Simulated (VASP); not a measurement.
# WF3 (I4/mmm) in VASP: single point with PBE

Aim: the single point of WF3 with PBE.

All numbers are computed with VASP 6.6.1; they aren't measurements. Logs are shortened: lines on timing, memory, paths and dates and some standing lists are left out, and cuts for length are marked.

### 1 The cell of the first run

The structure is tetragonal, space group I4/mmm (No. 139). The conventional cell has a = 3.398 Å, b = 3.398 Å, c = 6.795 Å, α = 90.00°, β = 90.00°, γ = 90.00°. Within 3.2 Å of W (site symmetry 4/mmm) lie 12 F at 2.40 Å. F (site symmetry -4m2) has 4 W at 2.40 Å and 8 F at 2.40 Å within 3.2 Å. Within 3.2 Å of F (site symmetry 4/mmm) lie 8 F at 2.40 Å and 4 W at 2.40 Å.

The cell was generated, and may not be a known phase.

### 2 Single point, PBE

INCAR

```
ALGO = Normal ; EDIFF = 1E-6
ENCUT = 600 ; GGA = PE
GGA_COMPAT = F ; ISIF = 2
ISMEAR = 0 ; LASPH = T
LCHARG = T ; LELF = T
LREAL = F ; LVHAR = T
LWAVE = F ; NBANDS = 26
NELM = 120 ; PREC = Accurate
SIGMA = 0.2
```

KPOINTS

```
k-points
0
Gamma
  8 8 8
```

POSCAR

```
WF3
1.0
   -1.6988292992      1.6988292992      3.3976274159
    1.6988292992     -1.6988292992      3.3976274159
    1.6988292992      1.6988292992     -3.3976274159
W F
1 3
Direct
    0.0000000000      0.0000000000      0.0000000000
    0.7500000000      0.2500000000      0.5000000000
    0.2500000000      0.7500000000      0.5000000000
    0.5000000000      0.5000000000      0.0000000000
```

Potentials or basis: VASP PAW PBE potentials, release 64 (W_sv, F).

Launch:

```bash
$ cat potpaw_PBE.64/W_sv/POTCAR potpaw_PBE.64/F/POTCAR > POTCAR
$ mpirun -np 1 vasp_std > vasp.out
```

OUTCAR:

```text
EDIFF = 1E-6
   ENCUT = 600
   GGA = PE
   ISIF = 2
   ISMEAR = 0
   LASPH = T
   LREAL = F
   NELM = 120
   PREC = Accurate

 ion  position               nearest neighbor table
   1  0.000  0.000  0.000-   2 2.40   3 2.40   2 2.40   3 2.40   2 2.40   3 2.40   2 2.40   3 2.40
                             4 2.40   4 2.40   4 2.40   4 2.40
   2  0.750  0.250  0.500-   1 2.40   1 2.40   1 2.40   1 2.40
   3  0.250  0.750  0.500-   1 2.40   1 2.40   1 2.40   1 2.40
   4  0.500  0.500  0.000-   1 2.40   1 2.40   1 2.40   1 2.40

  LATTYP: Found a body centered tetragonal cell.
 ALAT       =     3.3976585984
 C/A-ratio  =     1.9999816447

  Lattice vectors:

 A1 = (  -1.6988292992,   1.6988292992,   3.3976274159)
 A2 = (   1.6988292992,  -1.6988292992,   3.3976274159)
 A3 = (   1.6988292992,   1.6988292992,  -3.3976274159)

Analysis of symmetry for initial positions (statically):
=====================================================================
 Subroutine PRICEL returns:
 Original cell was already a primitive cell.

 Routine SETGRP: Setting up the symmetry group for a
 body centered tetragonal supercell.

 Subroutine GETGRP returns: Found 16 space group operations
 (whereof 16 operations were pure point group operations)
 out of a pool of 16 trial point group operations.

The static configuration has the point symmetry D_4h.

Analysis of symmetry for dynamics (positions and initial velocities):
=====================================================================
 Subroutine PRICEL returns:
 Original cell was already a primitive cell.

 Routine SETGRP: Setting up the symmetry group for a
 body centered tetragonal supercell.

 Subroutine GETGRP returns: Found 16 space group operations
 (whereof 16 operations were pure point group operations)
 out of a pool of 16 trial point group operations.

The dynamic configuration has the point symmetry D_4h.

 Subroutine INISYM returns: Found 16 space group operations
 (whereof 16 operations are pure point group operations),
 and found     1 'primitive' translations

----------------------------------------------------------------------------------------

                                     Primitive cell

  volume of cell :      39.2225

  direct lattice vectors                    reciprocal lattice vectors
    -1.698829299  1.698829299  3.397627416     0.000000000  0.294320330  0.147161516
     1.698829299 -1.698829299  3.397627416     0.294320330  0.000000000  0.147161516
     1.698829299  1.698829299 -3.397627416     0.294320330  0.294320330  0.000000000

  length of vectors
     4.161239483  4.161239483  4.161239483     0.329060737  0.329060737  0.416231802

  position of ions in fractional coordinates (direct lattice)
     0.000000000  0.000000000  0.000000000
     0.750000000  0.250000000  0.500000000
     0.250000000  0.750000000  0.500000000
     0.500000000  0.500000000  0.000000000

  ion indices of the primitive-cell ions
   primitive index   ion index
                 1           1
                 2           2
                 3           3
                 4           4

----------------------------------------------------------------------------------------

 KPOINTS: k-points

Automatic generation of k-mesh.
 Grid dimensions read from file:
 generate k-points for:    8    8    8

 Generating k-lattice:

  Cartesian coordinates                     Fractional coordinates (reciprocal lattice)
     0.000000000  0.036790041  0.018395189     0.125000000  0.000000000  0.000000000
     0.036790041  0.000000000  0.018395189     0.000000000  0.125000000  0.000000000
     0.036790041  0.036790041  0.000000000     0.000000000  0.000000000  0.125000000

  Length of vectors
     0.041132592  0.041132592  0.052028975

  Shift w.r.t. Gamma in fractional coordinates (k-lattice)
     0.000000000  0.000000000  0.000000000

 Subroutine IBZKPT returns following result:
 ===========================================

 Found     59 irreducible k-points:

 Following reciprocal coordinates:
            Coordinates               Weight
  0.000000  0.000000  0.000000      1.000000
  0.125000  0.000000  0.000000      8.000000
  0.250000  0.000000  0.000000      8.000000
  0.375000  0.000000  0.000000      8.000000
  0.500000  0.000000  0.000000      4.000000
  0.125000  0.125000  0.000000      8.000000
[... 16 lines left out ...]
  0.250000  0.125000  0.125000     16.000000
  0.375000  0.125000  0.125000      8.000000
 [... further k-points ...]
   k-points           NKPTS =     59   k-points in BZ     NKDIM =     59   number of bands    NBANDS=     26
   number of dos      NEDOS =    301   number of ions     NIONS =      4
   total plane-waves  NPLWV =  46656
   dimension x,y,z NGX =    36 NGY =   36 NGZ =   36
   dimension x,y,z NGXF=    72 NGYF=   72 NGZF=   72
   ions per type =               1   3
   NGX,Y,Z   is equivalent  to a cutoff of  14.38, 14.38, 14.38 a.u.
   NGXF,Y,Z  is equivalent  to a cutoff of  28.76, 28.76, 28.76 a.u.
 SYSTEM =  unknown system
   PREC   = accura    normal or accurate (medium, high low for compatibility)
   ISTART =      0    job   : 0-new  1-cont  2-samecut
   ICHARG =      2    charge: 1-file 2-atom 10-const
   ISPIN  =      1    spin polarized calculation?
   LNONCOLLINEAR =      F non collinear calculations
   LSORBIT =      F    spin-orbit coupling
   LASPH  =      T    aspherical Exc in radial PAW
   ENCUT  =  600.0 eV  44.10 Ry    6.64 a.u.   8.31  8.31  8.31*2*pi/ulx,y,z
   NELM   =    120;   NELMIN=  2; NELMDL= -5     # of ELM steps
   EDIFF  = 0.1E-05   stopping-criterion for ELM
   LREAL  =      F    real-space projection
   EDIFFG = 0.1E-04   stopping-criterion for IOM
   NSW    =      0    number of steps for IOM
   IBRION =     -1    ionic relax: 0-MD 1-quasi-New 2-CG
   NFREE  =      0    steps in history (QN), initial steepest desc. (CG)
   ISIF   =      2    stress and relaxation
   ISYM   =      2    0-nonsym 1-usesym 2-fastsym
   POTIM  = 0.5000    time-step for ionic-motion
   TEBEG  =    0.0;   TEEND  =   0.0 temperature during run
   PSTRESS=    0.0 pullay stress
   NELECT =      35.0000    total number of electrons
   NUPDOWN=      -1.0000    fix difference up-down
   EMIN   =  10.00;   EMAX   =-10.00  energy-range for DOS
   EFERMI =   0.00;   METHOD = LEGACY
   ISMEAR =     0;   SIGMA  =   0.20  broadening in eV -4-tet -1-fermi 0-gaus
   EFERMI_NEDOS =   21; number of points for ismear=-14 and -15
   IALGO  =     38    algorithm
   IMIX   =      4    mixing-type and parameters
     AMIX     =   0.40;   BMIX     =  1.00
     AMIX_MAG =   1.60;   BMIX_MAG =  1.00
  volume/ion in A,a.u.               =       9.81        66.17
  Fermi-wavevector in a.u.,A,eV,Ry     =   1.576107  2.978411 33.798424  2.484114
  Thomas-Fermi vector in A             =   2.676990
   LORBIT       =      0    0 simple, 1 ext, 2 COOP (PROOUT), +10 PAW based schemes
   GGA     = PE    functional components
   LHFCALC =     F    Hartree Fock is set to
   AEXX    =    0.0000 exact exchange contribution
   IVDW    =     0    specifies the selected vdW correction
   LEPSILON=     F    determine dielectric tensor
   LRPA    =     F    only Hartree local field effects (RPA)
 non-spin polarized calculation
 Gauss-broadening in eV      SIGMA  =   0.20
  energy-cutoff  :      600.00
  volume of cell :       39.22
 maximum number of plane-waves:      1329
 NGX is ok and might be reduce to    36
   NGX = 17   NGY = 17   NGZ = 17

 number of electron      35.0000005 magnetization

 Free energy of the ion-electron system (eV)
  ---------------------------------------------------
  ext. energy  EPLUGINS =         0.00000000
  ---------------------------------------------------
  free energy    TOTEN  =       -21.74021956 eV

  energy without entropy =      -21.65204275  energy(sigma->0) =      -21.69613115

 E-fermi :   7.9250     XC(G=0): -12.3780

 val. band max:        7.9179097776   @ k =   0.0000   0.0000   0.0000
 cond. band min:       7.9259533671   @ k =  -0.3750   0.5000   0.1250
 fundamental gap:      0.0080435894
 Fermi energy:         7.9249647358

 k-point     1 :       0.0000    0.0000    0.0000
  band No.  band energies     occupation
      1     -68.2698      2.00000
      2     -32.5106      2.00000
      3     -32.2597      2.00000
      4     -32.2597      2.00000
      5     -18.8269      2.00000
      6     -16.7215      2.00000
[... 18 lines left out ...]
     25      22.4051      0.00000
     26      23.0522      0.00000

 k-point     2 :       0.1250    0.0000    0.0000
  band No.  band energies     occupation
      1     -68.2693      2.00000
      2     -32.5117      2.00000
      3     -32.2777      2.00000
      4     -32.2585      2.00000
      5     -18.7198      2.00000
      6     -16.7853      2.00000
[... 18 lines left out ...]
     25      22.3702      0.00000
     26      23.2706      0.00000

 k-point     3 :       0.2500    0.0000    0.0000
  band No.  band energies     occupation
      1     -68.2682      2.00000
      2     -32.5146      2.00000
      3     -32.3208      2.00000
      4     -32.2556      2.00000
      5     -18.4299      2.00000
      6     -16.9656      2.00000
[... 18 lines left out ...]
     25      22.2906      0.00000
     26      23.5045      0.00000

 k-point     4 :       0.3750    0.0000    0.0000
  band No.  band energies     occupation
      1     -68.2671      2.00000
      2     -32.5177      2.00000
      3     -32.3629      2.00000
      4     -32.2527      2.00000
      5     -18.0372      2.00000
      6     -17.2464      2.00000
[... 18 lines left out ...]
     25      22.2129      0.00000
     26      23.2678      0.00000
[... 496 lines left out ...]
      1     -68.2667      2.00000
      2     -32.5099      2.00000
      3     -32.3193      2.00000
      4     -32.3065      2.00000
      5     -18.1750      2.00000
      6     -17.1034      2.00000
[... 18 lines left out ...]
     25      20.6330      0.00000
     26      23.5515      0.00000

 k-point    23 :       0.2500    0.1250    0.1250
  band No.  band energies     occupation
      1     -68.2656      2.00000
      2     -32.5104      2.00000
      3     -32.3535      2.00000
      4     -32.3072      2.00000
      5     -17.8617      2.00000
      6     -17.2732      2.00000
[... 18 lines left out ...]
     25      20.1558      0.00000
     26      23.8248      0.00000

 k-point    24 :       0.3750    0.1250    0.1250
  band No.  band energies     occupation
      1     -68.2652      2.00000
      2     -32.5106      2.00000
      3     -32.3695      2.00000
      4     -32.3055      2.00000
      5     -17.5966      2.00000
      6     -17.4779      2.00000
[... 18 lines left out ...]
     25      20.1654      0.00000
     26      23.6712      0.00000

 [... further k-points ...]
[... 5 lines left out ...]
  --------------------------------------------------------------------------------------
  -------------------------------------------------------------------------------------
  Total        0.0397371      0.0397371      0.0155129      0.0000000     -0.0000000      0.0000000
  in kB        1.6231966      1.6231966      0.6336758      0.0000000     -0.0000000      0.0000000
  external PRESSURE =       1.2933563 kB  Pullay stress =       0.0000000 kB

 VOLUME and BASIS-vectors are now :
 -----------------------------------------------------------------------------
  energy-cutoff  :      600.00
  volume of cell :       39.22
      direct lattice vectors                 reciprocal lattice vectors
    -1.698829299  1.698829299  3.397627416     0.000000000  0.294320330  0.147161516
     1.698829299 -1.698829299  3.397627416     0.294320330  0.000000000  0.147161516
     1.698829299  1.698829299 -3.397627416     0.294320330  0.294320330  0.000000000

 POSITION                                       TOTAL-FORCE (eV/Angst)
 -----------------------------------------------------------------------------------
      0.00000      0.00000      0.00000         0.000000      0.000000      0.000000
     -0.00000      1.69883      1.69881        -0.000000      0.000000     -0.000000
      1.69883     -0.00000      1.69881         0.000000     -0.000000     -0.000000
      0.00000      0.00000      3.39763         0.000000      0.000000      0.000000
 -----------------------------------------------------------------------------------
    total drift:                               -0.000000      0.000000      0.000000

  FREE ENERGIE OF THE ION-ELECTRON SYSTEM (eV)
  ---------------------------------------------------
  free  energy   TOTEN  =       -21.7402195607 eV

  energy  without entropy=      -21.6520427473  energy(sigma->0) =      -21.69613115
```

It took 2.3 min on 1 thread of Intel Xeon 8481C, shared host; peak memory 0.24 GiB.

Results:

```
Free energy            : -21.7402 eV
Pressure               : 0.1 GPa
Band gap on the k mesh : zero (an odd number of electrons rules out a gap without spin polarisation)
```

Caveat: spin-orbit coupling is left out, which moves the levels of the heavy elements; an odd number of electrons without spin polarisation forces a metal; a magnetic or distorted state may lie lower.
